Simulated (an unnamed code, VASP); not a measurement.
MgO: VASP beside the unnamed code

Contents of INCAR:

```
SYSTEM = MgO
PREC = Accurate
ENCUT = 840
EDIFF = 1E-6
ISMEAR = -1
SIGMA = 0.3
LREAL = .False.
LASPH = .True.
NELM = 120
ALGO = Normal
ISIF = 2
LWAVE = .False.
LCHARG = .False.
GGA = PE
NBANDS = 15
GGA_COMPAT = .False.
```

KPOINTS

```
regular mesh
0
Gamma
  9 9 9
  0 0 0
```

POSCAR

```
MgO
1.0
    0.0000000000      2.1064000000      2.1064000000
    2.1064000000      0.0000000000      2.1064000000
    2.1064000000      2.1064000000      0.0000000000
Mg O
1 1
Direct
    0.0000000000      0.0000000000      0.0000000000
    0.5000000000      0.5000000000      0.5000000000
```

Input for the unnamed code:

```yaml
crystal:
  lattice:
    - [0.0, 2.1064, 2.1064]
    - [2.1064, 0.0, 2.1064]
    - [2.1064, 2.1064, 0.0]
  atoms:
    - { symbol: Mg, position: [0.0, 0.0, 0.0] }
    - { symbol: O, position: [0.5, 0.5, 0.5] }
hamiltonian:
  xc: pbe
  pseudopotentials: { kind: paw }
basis:
  ecutwfc: 420
kpoints:
  mp_grid: { grid: [9, 9, 9] }
scf:
  occupations: { method: fermi_dirac, width: 0.3 }
  lower_state_search: "off"
  max_iter: 100
output:
  forces: true
  stress: true
```

Alike in both runs: task single point; functional PBE; k mesh 9 × 9 × 9; occupations fermi-dirac, width 0.3 eV; no spin polarisation.

|  | VASP | unnamed code |
| --- | --- | --- |
| version | VASP 6.6.1 | unnamed code |
| potentials or method | VASP PAW PBE potentials, release 64 (Mg_sv, O) | PAW, plane waves, scalar-relativistic |
| plane-wave cutoff (eV) | 840 | 420 |
| valence electrons in the cell | 16 | 16 |

The unnamed code gave:

```
pressure (GPa) : 4.6
```

**Question.** Which values does VASP return?

**Answer.** Pressure (GPa): 4.7.

Cost of the runs:

- unnamed code: 0.22 s of wall time on 2 threads of an AMD EPYC 9R45 (Zen 5), started by `dft run input.yaml --threads 2 --pin off --max-ram 5120MiB --backend cpu --events-out ev --progress --plain --runs-dir out`.

Each run was timed once on a host shared with other jobs, which can slow it. A run may also have computed things that aren't shown. The unnamed code was a development build.
